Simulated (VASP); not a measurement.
# Rb3TeI (Pm-3m) in VASP: elastic constants with LDA

Aim: the elastic constants of Rb3TeI with LDA.

Everything below comes from runs of VASP 6.6.1. Logs are shortened: lines on timing, memory, paths and dates and some standing lists are left out, and cuts for length are marked.

### 1 The cell of the first run

Symmetry: Pm-3m, No. 221, cubic system. Conventional cell: a = 6.506 Å, b = 6.506 Å, c = 6.506 Å, α = 90.00°, β = 90.00°, γ = 90.00°. Within 4.3 Å of Te (site symmetry m-3m) lie 6 Rb at 3.25 Å. Rb (site symmetry 4/mmm) has 2 Te at 3.25 Å within 4.3 Å.

### 2 Elastic constants, LDA

The input, INCAR:

```
SYSTEM = Rb3TeI
PREC = Accurate
ENCUT = 600
EDIFF = 1E-8
ISMEAR = 0
SIGMA = 0.01
LREAL = .FALSE.
LASPH = .TRUE.
NELM = 80
ALGO = Normal
ISIF = 3
LWAVE = .FALSE.
LCHARG = .FALSE.
NBANDS = 28
IBRION = 6
NFREE = 2
POTIM = 0.015
NSW = 1
KPAR = 2
```

The input, KPOINTS:

```
regular mesh
0
G
  4 4 4
  0 0 0
```

The input, POSCAR:

```
Rb3TeI
1.0
    6.5065000000      0.0000000000      0.0000000000
    0.0000000000      6.5065000000      0.0000000000
    0.0000000000      0.0000000000      6.5065000000
I Te Rb
1 1 3
Direct
    0.0000000000      0.0000000000      0.0000000000
    0.5000000000      0.5000000000      0.5000000000
    0.5000000000      0.5000000000      0.0000000000
    0.5000000000      0.0000000000      0.5000000000
    0.0000000000      0.5000000000      0.5000000000
```

Potentials or basis: VASP PAW LDA potentials, release 64 (I, Te, Rb_sv).

Launch:

```sh
cat potpaw_LDA.64/I/POTCAR potpaw_LDA.64/Te/POTCAR potpaw_LDA.64/Rb_sv/POTCAR > POTCAR
mpirun -np 2 vasp_std > vasp.out
```

OUTCAR:

```text
SYSTEM = Rb3TeI
   PREC = Accurate
   ENCUT = 600
   EDIFF = 1E-8
   ISMEAR = 0
   LREAL = .FALSE.
   LASPH = .TRUE.
   NELM = 80
   ISIF = 3
   IBRION = 6
   NFREE = 2
   POTIM = 0.015
   NSW = 1

 ion  position               nearest neighbor table
   1  0.000  0.000  0.000-   3 4.60   4 4.60   5 4.60   4 4.60   5 4.60   3 4.60   5 4.60   5 4.60
                             3 4.60   4 4.60   4 4.60   3 4.60
   2  0.500  0.500  0.500-   3 3.25   4 3.25   5 3.25   3 3.25   4 3.25   5 3.25
   3  0.500  0.500  0.000-   2 3.25   2 3.25   4 4.60   5 4.60   1 4.60   4 4.60   5 4.60   1 4.60
                             4 4.60   4 4.60   1 4.60   5 4.60   5 4.60   1 4.60
   4  0.500  0.000  0.500-   2 3.25   2 3.25   3 4.60   5 4.60   1 4.60   3 4.60   1 4.60   3 4.60
                             5 4.60   3 4.60   1 4.60   5 4.60   1 4.60   5 4.60
   5  0.000  0.500  0.500-   2 3.25   2 3.25   3 4.60   4 4.60   1 4.60   3 4.60   1 4.60   4 4.60
                             1 4.60   1 4.60   3 4.60   4 4.60   3 4.60   4 4.60

  LATTYP: Found a simple cubic cell.
 ALAT       =     6.5065000000

  Lattice vectors:

 A1 = (   6.5065000000,   0.0000000000,   0.0000000000)
 A2 = (   0.0000000000,   6.5065000000,   0.0000000000)
 A3 = (   0.0000000000,   0.0000000000,   6.5065000000)

Analysis of symmetry for initial positions (statically):
=====================================================================
 Subroutine PRICEL returns:
 Original cell was already a primitive cell.

 Routine SETGRP: Setting up the symmetry group for a
 simple cubic supercell.

 Subroutine GETGRP returns: Found 48 space group operations
 (whereof 48 operations were pure point group operations)
 out of a pool of 48 trial point group operations.

The static configuration has the point symmetry O_h .

Analysis of symmetry for dynamics (positions and initial velocities):
=====================================================================
 Subroutine PRICEL returns:
 Original cell was already a primitive cell.

 Routine SETGRP: Setting up the symmetry group for a
 simple cubic supercell.

 Subroutine GETGRP returns: Found 48 space group operations
 (whereof 48 operations were pure point group operations)
 out of a pool of 48 trial point group operations.

The dynamic configuration has the point symmetry O_h .

 Subroutine INISYM returns: Found 48 space group operations
 (whereof 48 operations are pure point group operations),
 and found     1 'primitive' translations

----------------------------------------------------------------------------------------

                                     Primitive cell

  volume of cell :     275.4497

  direct lattice vectors                    reciprocal lattice vectors
     6.506500000  0.000000000  0.000000000     0.153692461  0.000000000  0.000000000
     0.000000000  6.506500000  0.000000000     0.000000000  0.153692461  0.000000000
     0.000000000  0.000000000  6.506500000     0.000000000  0.000000000  0.153692461

  length of vectors
     6.506500000  6.506500000  6.506500000     0.153692461  0.153692461  0.153692461

  position of ions in fractional coordinates (direct lattice)
     0.000000000  0.000000000  0.000000000
     0.500000000  0.500000000  0.500000000
     0.500000000  0.500000000  0.000000000
     0.500000000  0.000000000  0.500000000
     0.000000000  0.500000000  0.500000000

  ion indices of the primitive-cell ions
   primitive index   ion index
                 1           1
                 2           2
                 3           3
                 4           4
[... 92 lines left out ...]
  energy-cutoff  :      600.00
  volume of cell :      275.45
 maximum number of plane-waves:      9328
 NGX is ok and might be reduce to    54
   NGX = 25   NGY = 25   NGZ = 25

--------------------------------------- Ionic step        1  -------------------------------------------

 number of electron      40.0000002 magnetization

 Free energy of the ion-electron system (eV)
  ---------------------------------------------------
  ext. energy  EPLUGINS =         0.00000000
  ---------------------------------------------------
  free energy    TOTEN  =       -13.76741771 eV

  energy without entropy =      -13.76741771  energy(sigma->0) =      -13.76741771

------------------------ aborting loop because EDIFF is reached ----------------------------------------

  FORCE on cell =-STRESS in cart. coord.  units (eV):
  Direction    XX          YY          ZZ          XY          YZ          ZX
  --------------------------------------------------------------------------------------
  -------------------------------------------------------------------------------------
  Total        1.5054982      1.5054982      1.5054982      0.0000000     -0.0000000      0.0000000
  in kB        8.7568626      8.7568626      8.7568626      0.0000000     -0.0000000      0.0000000
  external PRESSURE =       8.7568626 kB  Pullay stress =       0.0000000 kB
[... 98 lines left out ...]
  FREE ENERGIE OF THE ION-ELECTRON SYSTEM (eV)
  ---------------------------------------------------
  free  energy   TOTEN  =       -13.7371210908 eV

  energy  without entropy=      -13.7371210908  energy(sigma->0) =      -13.73712109

[... ionic steps 4 to 18 ...]

--------------------------------------- Ionic step       19  -------------------------------------------

 number of electron      40.0000002 magnetization

------------------------ aborting loop because EDIFF is reached ----------------------------------------
[... 73 lines left out ...]
--------------------------------------- Ionic step       21  -------------------------------------------

 number of electron      40.0000002 magnetization

 Free energy of the ion-electron system (eV)
  ---------------------------------------------------
  ext. energy  EPLUGINS =         0.00000000
  ---------------------------------------------------
  free energy    TOTEN  =       -13.76680947 eV

  energy without entropy =      -13.76680947  energy(sigma->0) =      -13.76680947

 E-fermi :   0.1612     XC(G=0):  -6.8745

 val. band max:        0.1129891444   @ k =   0.0000   0.0000   0.0000
 cond. band min:       1.2686930928   @ k =   0.0000   0.0000   0.0000
 fundamental gap:      1.1557039484
 Fermi energy:         0.1611899193

 k-point     1 :       0.0000    0.0000    0.0000
  band No.  band energies     occupation
      1     -26.5817      2.00000
      2     -26.5634      2.00000
      3     -26.5633      2.00000
      4     -11.5939      2.00000
      5     -10.9115      2.00000
      6     -10.9113      2.00000
[... 579 lines left out ...]
  FREE ENERGIE OF THE ION-ELECTRON SYSTEM (eV)
  ---------------------------------------------------
  free  energy   TOTEN  =       -13.7668094731 eV

  energy  without entropy=      -13.7668094731  energy(sigma->0) =      -13.76680947

 INTERNAL STRAIN TENSORS FROM STRAINED CELLS
 ============================================

 INTERNAL STRAIN TENSOR FOR ION    1 for displacements in x,y,z  (eV/Angst):
          X           Y           Z          XY          YZ          ZX
  --------------------------------------------------------------------------------
  x     0.00000     0.00000     0.00000     0.00000     0.00000    -0.00000
  y     0.00000     0.00000     0.00000    -0.00000     0.00000     0.00000
  z     0.00000     0.00000     0.00000     0.00000     0.00000     0.00000

 INTERNAL STRAIN TENSORS FROM DISPLACED ATOMS
 ============================================

 INTERNAL STRAIN TENSOR FOR ION    1 for displacements in x,y,z  (eV/Angst):
          X           Y           Z          XY          YZ          ZX
  --------------------------------------------------------------------------------
  x     0.00000     0.00000     0.00000     0.00000     0.00000     0.00000
  y     0.00000     0.00000     0.00000     0.00000     0.00000     0.00000
  z     0.00000     0.00000     0.00000     0.00000     0.00000     0.00000

 INTERNAL STRAIN TENSOR FOR ION    5 for displacements in x,y,z  (eV/Angst):
          X           Y           Z          XY          YZ          ZX
  --------------------------------------------------------------------------------
  x     0.00000     0.00000     0.00000     0.00000     0.00000     0.00000
  y     0.00000     0.00000     0.00000     0.00000     0.00000     0.00000
  z     0.00000     0.00000     0.00000     0.00000     0.00000     0.00000

 Eigenvectors and eigenvalues of the dynamical matrix
 ----------------------------------------------------

   1 f  =    4.827285 THz    30.330724 2PiTHz  161.020881 cm-1    19.964036 meV
             X         Y         Z           dx          dy          dz
      0.000000  0.000000  0.000000    -0.006578   -0.003356    0.000000
      3.253250  3.253250  3.253250    -0.518171   -0.264335   -0.000000
      3.253250  3.253250  0.000000    -0.040587   -0.020705    0.000000
      3.253250  0.000000  3.253250    -0.040587    0.368449    0.000000
      0.000000  3.253250  3.253250     0.722264   -0.020705    0.000000
[... 105 lines left out ...]
  15 f/i=    1.335352 THz     8.390262 2PiTHz   44.542537 cm-1     5.522568 meV
             X         Y         Z           dx          dy          dz
      0.000000  0.000000  0.000000     0.454917    0.456219   -0.014112
      3.253250  3.253250  3.253250     0.115009    0.115338   -0.003568
      3.253250  3.253250  0.000000    -0.371578   -0.372641   -0.001393
      3.253250  0.000000  3.253250    -0.371578    0.045021    0.011527
      0.000000  3.253250  3.253250     0.044893   -0.372641    0.011527

--------------------------------------------------------------------------------------------------------

 ELASTIC MODULI CONTR FROM IONIC RELAXATION (kBar)
 Direction    XX          YY          ZZ          XY          YZ          ZX
 --------------------------------------------------------------------------------
 XX           0.0000      0.0000      0.0000      0.0000      0.0000      0.0000
 YY           0.0000      0.0000      0.0000      0.0000      0.0000      0.0000
 ZZ           0.0000      0.0000      0.0000      0.0000      0.0000      0.0000
 XY           0.0000      0.0000      0.0000      0.0000      0.0000      0.0000
 YZ           0.0000      0.0000      0.0000      0.0000      0.0000      0.0000
 ZX           0.0000      0.0000      0.0000      0.0000      0.0000      0.0000
 --------------------------------------------------------------------------------

 TOTAL ELASTIC MODULI (kBar)
 Direction    XX          YY          ZZ          XY          YZ          ZX
 --------------------------------------------------------------------------------
 XX         369.6707      4.5269      4.5269      0.0000      0.0000     -0.0000
 YY           4.5269    369.6707      4.5269     -0.0000      0.0000      0.0000
 ZZ           4.5269      4.5269    369.6707      0.0000      0.0000     -0.0000
 XY           0.0000     -0.0000      0.0000      4.9226      0.0000      0.0000
 YZ           0.0000      0.0000      0.0000      0.0000      4.9226      0.0000
 ZX          -0.0000      0.0000     -0.0000      0.0000      0.0000      4.9226
 --------------------------------------------------------------------------------
```

It took 17 min on 2 MPI ranks of Intel Xeon 6975P-C (Granite Rapids), shared host; peak memory 0.62 GiB.

What came out:

* Elastic constants C11, C12, C44: 38, 1, 0 GPa
* Voigt bulk modulus: 13 GPa
* Highest phonon frequency at Γ, LO-TO splitting left out: 161 cm⁻¹
* Most unstable mode: 45i cm⁻¹

Phonon frequencies in cm⁻¹ (negative: imaginary):
| q point | frequencies |
| --- | --- |
| (0.000, 0.000, 0.000) | -45 -45 -45 -37 -37 -37 0 0 0 31 31 31 161 161 161 |

Elastic tensor in Voigt notation (GPa, in the Cartesian axes of the cell as first typed):
```
38  1  1  0  0  0
 1 38  1  0  0  0
 1  1 38  0  0  0
 0  0  0  0  0  0
 0  0  0  0  0  0
 0  0  0  0  0  0
```

Clamped-ion elastic tensor (GPa):
```
38  1  1  0  0  0
 1 38  1  0  0  0
 1  1 38  0  0  0
 0  0  0  0  0  0
 0  0  0  0  0  0
 0  0  0  0  0  0
```

Pressure term: the cell is under a pressure of 0.88 GPa, the mean of the first three numbers on the first "in kB" line of OUTCAR. By convention, VASP's IBRION = 6 tables give the curvature of the energy in logarithmic strain, while the moduli and stability follow from the slopes of stress against strain. In a stressed cell the two differ by the pressure in the nine constants of the upper-left block (C11, C12, …, C33). So 0.88 GPa was added to those nine, and the others, such as C44, are unchanged. That makes C11 38 GPa in place of 37. The table in the OUTCAR excerpt is as VASP printed it.

Caveat: some modes are imaginary; spin-orbit coupling is left out, which moves the levels of the heavy elements.
